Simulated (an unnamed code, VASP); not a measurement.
Two plane-wave programs on SiO2

```
Si O
1.0
     4.92497    0.00000    0.00000
    -2.46248    4.26515    0.00000
     0.00000    0.00000    5.41747
Si O
3 6
Direct
  0.46935 0.00000 0.33333
  0.00000 0.46935 0.66667
  0.53065 0.53065 0.00000
  0.41339 0.26840 0.21493
  0.73160 0.14499 0.54827
  0.85501 0.58661 0.88160
  0.26840 0.41339 0.78507
  0.14499 0.73160 0.45173
  0.58661 0.85501 0.11840
```

Alike in both runs: functional r2SCAN; k mesh 6 × 6 × 4; occupations gaussian, width 0.02 eV; no spin polarisation.

The unnamed code relaxed the structure, and its values are those at the end. VASP's run is a single point on that final structure, the one shown.

```csv
,VASP,unnamed code
version,VASP 6.6.1,unnamed code
potentials or method,"VASP PAW PBE potentials, release 64 (Si, O), cutoff 520 eV","scalar-relativistic, plane waves, PAW"
valence electrons in the cell,48,48
```

The unnamed code gave:

* gap on the k mesh at the Fermi level (eV): 6.59
* least direct gap on the mesh (eV): 6.90
* pressure (GPa): 0.0
* rms of the force components (eV/Å): 0.002

Problem. Estimate VASP's values.

Solution. gap on the k mesh at the Fermi level (eV): 6.59; least direct gap on the mesh (eV): 6.90; pressure (GPa): 0.2; rms of the force components (eV/Å): 0.007.

VASP's potentials were made for PBE, not for r2SCAN.

Time and hardware:

|  | unnamed code | VASP |
| --- | --- | --- |
| wall time | 28 s | not given |
| run on | 4 threads | 1 core |
| processor | Intel Xeon Platinum 8488C (Sapphire Rapids) | Intel Xeon Platinum 8375C (Ice Lake) |
| launch command | `dft run input.yaml --threads 4 --pin off --max-ram 10240MiB --backend cpu --events-out ev --progress --plain --runs-dir out` | `mpirun -np 1 vasp_std > vasp.out` |

Each time is that of a single run on a host shared with other jobs, which can slow it. The unnamed code's time covers its whole relaxation, of 5 steps. The unnamed code was a development build. These times show the scale of the cost.
